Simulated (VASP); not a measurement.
Runs of VASP 6.6.1 on ZrOs. The structure is that of space group Pm-3m (No. 221), or close to it. The cells are those of the table. 

```tsv
task	cell	gap on the mesh (eV)	pressure (GPa)
single point	a = 3.263, b = 3.263, c = 3.198 Å, 2 atoms	none	-2.8
single point	a = 3.263 Å, angles 89.4°, 2 atoms	none	-7.1
electric field gradients	a = 3.263 Å, angles 91.1°, 2 atoms	none	-6.9
electric field gradients	a = 3.263, b = 3.263, c = 3.328 Å, 2 atoms	none	(a)
single point	a = 3.263 Å, angles 90.6°, 2 atoms	none	-7.1
```

Alike in all rows: level LDA; potentials or basis VASP PAW LDA potentials, release 64 (Zr_sv, Os); no spin polarisation; k mesh 13 × 13 × 13; cutoff (eV) 520; smearing fermi-dirac 0.03 eV.

Question: Fill in the values left out.

Answer: (a) -11.1.

Caveats: spin-orbit coupling is left out, which moves the levels of the heavy elements; the cell stands under tension (at least some runs).

A k mesh can miss the band edges, and the runs leave out spin-orbit coupling on Os, Zr.

A gap of «none» marks levels without a gap at the run's occupations.

Timing: 5 timed runs behind this (inputs of 2 atoms) took 33 to 58 s of wall time each (median 43 s), on one MPI rank of Intel Xeon 8481C or Intel Xeon Platinum 8488C (Sapphire Rapids). Launch command: `mpirun -np 1 vasp_std > vasp.out`. The hosts were shared with other jobs.
